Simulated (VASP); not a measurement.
## Cr: single point with PBEsol

Cr:

```xyz
2
Lattice="2.4556 0.0000 0.0000 -1.2278 2.1266 0.0000 0.0000 0.0000 4.3980" Properties=species:S:1:pos:R:3 pbc="T T T"
Cr    0.0000    1.4177    1.0995
Cr    1.2278    0.7089    3.2985
```

This isn't the form of Cr at room conditions, which is bcc.

```
Program                : VASP 6.6.1
Task                   : single point
Functional             : PBEsol
Potentials or basis    : VASP PAW PBE potentials, release 64 (Cr_pv)
Cutoff                 : 520 eV
k mesh                 : 18 × 18 × 10
Occupations            : gaussian, width 0.1 eV
Spin                   : no spin polarisation
Dipole correction      : no
Further INCAR settings : ALGO = Normal; EDIFF = 1e-07; NBANDS = 19
```

The pressure is -0.5 GPa and the band gap on the k mesh is zero (bands 12 and 13 overlap by 1.33 eV).

Stress tensor (GPa, compression positive):
```
-0.53  0.00  0.00
 0.00 -0.53  0.00
 0.00  0.00 -0.36
```

Levels at points of the mesh, in eV from the Fermi level:
```csv
k point,band 8,band 9,band 10,band 11,band 12,band 13,band 14,band 15,band 16,band 17
"(0.00, 0.00, 0.00)",-4.20,-1.28,-0.38,-0.38,-0.22,-0.03,-0.03,1.11,1.11,2.28
"(0.50, 0.00, 0.00)",-3.59,-3.59,-1.01,-0.57,-0.29,-0.18,2.40,2.98,3.11,4.31
"(0.00, 0.00, 0.50)",-5.72,-1.68,-1.68,-0.35,-0.35,-0.35,-0.35,1.87,1.87,1.87
"(0.50, 0.00, 0.50)",-4.10,-2.60,-2.60,0.96,0.96,1.37,1.37,3.05,3.05,3.62
```

Wall time 2.2 min on 1 thread of Intel Xeon 8259CL (shared host), peak memory 0.19 GiB.

Caveat: the PAW data sets were made with another functional, which shifts forces and pressure a little; the run has no spin polarisation. Spin polarisation is off, so any magnetic state and its effect on volume and gap are missing.
